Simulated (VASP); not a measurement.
CoO, 2 atoms in the cell. Symmetry: Fm-3m, No. 225, cubic system. Conventional cell: a = 4.263 Å, b = 4.263 Å, c = 4.263 Å, α = 90.00°, β = 90.00°, γ = 90.00°. Within 2.8 Å of Co (site symmetry m-3m) lie 6 O at 2.13 Å. Within 2.8 Å of O (site symmetry m-3m) lie 6 Co at 2.13 Å. 

- Program: VASP 6.6.1
- Task: single point
- Functional: PBE
- Potentials or basis: VASP PAW PBE potentials, release 64 (Co, O)
- Cutoff: 520 eV
- k mesh: 22 × 22 × 22
- Occupations: gaussian, width 0.15 eV
- Spin: collinear spin, ferromagnetic start
- Starting moments: [2.73, 0.34] μB
- Dipole correction: no
- Further INCAR settings: ALGO = Normal; EDIFF = 1e-07; NBANDS = 18

Potentials or basis: VASP PAW PBE potentials, release 64 (Co, O).

The run is started by

```bash
$ cat potpaw_PBE.64/Co/POTCAR potpaw_PBE.64/O/POTCAR > POTCAR
$ mpirun -np 1 vasp_std > vasp.out
```

Hardware: 1 thread of Intel(R) Xeon(R) 6975P-C (Granite Rapids) (shared host).

**Question.** Estimate the wall time of this run.

**Answer.** Run time: 85 s on 1 thread of Intel(R) Xeon(R) 6975P-C (Granite Rapids) (shared host), peak memory 0.29 GiB. Counts: scf iterations 17, k points 328.
